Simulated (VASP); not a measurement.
Wanted: the native input for a VASP 6.6.1 run.

```
Task                   : single point
Functional             : PBEsol
Potentials or basis    : VASP PAW PBE potentials, release 64 (Hf_pv, Si)
Cutoff                 : 520 eV
k mesh                 : 10 × 10 × 10
Occupations            : gaussian, width 0.1 eV
Spin                   : no spin polarisation
Dipole correction      : no
Further INCAR settings : ALGO = Fast; EDIFF = 1e-07; NBANDS = 33
```

The structure of Hf2Si lies in POSCAR:

```
Hf2Si
1.0
   -3.2270698566      3.2270698566      2.5506226721
    3.2270698566     -3.2270698566      2.5506226721
    3.2270698566      3.2270698566     -2.5506226721
Hf Si
4 2
Direct
    0.8433469202      0.6566530798      0.5000000000
    0.3433469202      0.8433469202      0.1866938404
    0.1566530798      0.3433469202      0.5000000000
    0.6566530798      0.1566530798      0.8133061596
    0.7500000000      0.7500000000      0.0000000000
    0.2500000000      0.2500000000      0.0000000000
```

One way to write it, as run:

INCAR

```
PREC     = Accurate       # precision mode
ENCUT    = 520            # plane-wave cutoff, eV
EDIFF    = 1E-7           # SCF threshold, eV
ISMEAR   = 0              # smearing method
SIGMA    = 0.1            # smearing width, eV
LREAL    = False          # projectors in reciprocal space
LASPH    = True           # aspherical terms in the spheres
NELM     = 60             # most SCF steps
ALGO     = Fast           # electronic algorithm
ISIF     = 2              # what is computed and relaxed
LWAVE    = False          # write WAVECAR
LCHARG   = False          # write CHGCAR
GGA      = PS             # functional
NBANDS   = 33             # bands
```

KPOINTS

```
Automatic mesh
0
Gamma
  10 10 10
```

Potentials or basis: VASP PAW PBE potentials, release 64 (Hf_pv, Si).

Command:

```console
$ cat potpaw_PBE.64/Hf_pv/POTCAR potpaw_PBE.64/Si/POTCAR > POTCAR
$ mpirun -np 1 vasp_std > vasp.out
```

Results of the run:

```yaml
Pressure: 3.9 GPa
Largest_force: 0.012 eV/Å
Band_gap_on_the_k_mesh: zero (bands 24 and 25 overlap by 0.84 eV)
```

Caveat: the cell stands under pressure; the PAW data sets were made with another functional, which shifts forces and pressure a little; spin-orbit coupling is left out, which moves the levels of the heavy elements.

Run time: 3.1 min on 1 thread of Intel(R) Xeon(R) 6975P-C (Granite Rapids) (shared host), peak memory 0.41 GiB.
